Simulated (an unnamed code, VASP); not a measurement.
## YbH3 in VASP and in the unnamed code

File INCAR:

```
SYSTEM = YbH3
PREC = Accurate
ENCUT = 520
EDIFF = 1E-7
ISMEAR = 0
SIGMA = 0.05
LREAL = .FALSE.
LASPH = .TRUE.
NELM = 100
ALGO = Normal
ISIF = 2
LWAVE = .FALSE.
LCHARG = .TRUE.
GGA = PE
LELF = .TRUE.
LVHAR = .TRUE.
NBANDS = 22
```

The input KPOINTS:

```
regular mesh
0
G
  10 10 10
  0 0 0
```

File POSCAR:

```
YbH3
1.0
    0.0061486531      2.5722191150      2.5685465345
    2.5394900878     -0.0026076678      2.5773028553
    2.4786232132      2.5201085613      0.0582592068
Yb H
1 3
Direct
   -0.0052971900     -0.0156669048     -0.0089082975
    0.4985518208      0.5053094439      0.5080461383
    0.2528933486      0.2541710015      0.2273887285
    0.7538520206      0.7561864595      0.7734734307
```

Input for the unnamed code:

```yaml
crystal:
  lattice:
    - [0.0061486531, 2.572219115, 2.5685465345]
    - [2.5394900878, -0.0026076678, 2.5773028553]
    - [2.4786232132, 2.5201085613, 0.0582592068]
  atoms:
    - { symbol: Yb, position: [-0.00529719, -0.0156669048, -0.0089082975] }
    - { symbol: H, position: [0.4985518208, 0.5053094439, 0.5080461383] }
    - { symbol: H, position: [0.2528933486, 0.2541710015, 0.2273887285] }
    - { symbol: H, position: [0.7538520206, 0.7561864595, 0.7734734307] }
basis:
  ecutwfc: 420
  ecutrho_ratio: 4
kpoints:
  mp_grid: { grid: [10, 10, 10] }
hamiltonian:
  xc: pbe
scf:
  occupations: { method: gaussian, width: 0.05 }
output:
  forces: true
  stress: true
  eigenvalues: true
```

Change from the starting cell: all atoms moved at random (sigma 0.06 Å), cell strained at random (1 %).

Alike in both runs: task single point; functional PBE; k mesh 10 × 10 × 10; occupations gaussian, width 0.05 eV; no spin polarisation.

|  | VASP | unnamed code |
| --- | --- | --- |
| version | VASP 6.6.1 | unnamed code |
| potentials or method | VASP PAW PBE potentials, release 64 (Yb, H) | scalar-relativistic, plane waves, PAW |
| plane-wave cutoff (eV) | 520 | 420 |
| valence electrons in the cell | 27 | 27 |

The unnamed code gave:

| Property | Result |
| --- | --- |
| gap on the k mesh at the Fermi level (eV) | none |
| pressure (GPa) | 1.6 |
| traceless stress, the component that is largest in VASP (GPa) | 2.70 |
| rms of the force components (eV/Å) | 0.355 |

Problem. Which values does VASP return?

Solution. gap on the k mesh at the Fermi level (eV): none; pressure (GPa): 1.3; traceless stress, the component that is largest in VASP (GPa): 2.72; rms of the force components (eV/Å): 0.358.

Atom by atom the forces differ by 0.003 eV/Å (rms over components). A gap of «none» marks a metal or a gap that the smearing closes. The functional is the same, so the differences come from potentials, cutoffs and numerics.

Neither program's run includes spin-orbit coupling.

How long it took:

- unnamed code: 7.5 s of wall time on 2 threads of an AMD EPYC 9R45 (Zen 5), started by `dft run input.yaml --threads 2 --pin off --max-ram 2662MiB --backend cpu --events-out ev --progress --plain --runs-dir out`.

Each time is that of a single run on a host shared with other jobs, which can slow it. A run may also have computed things that aren't shown. The unnamed code was a development build.
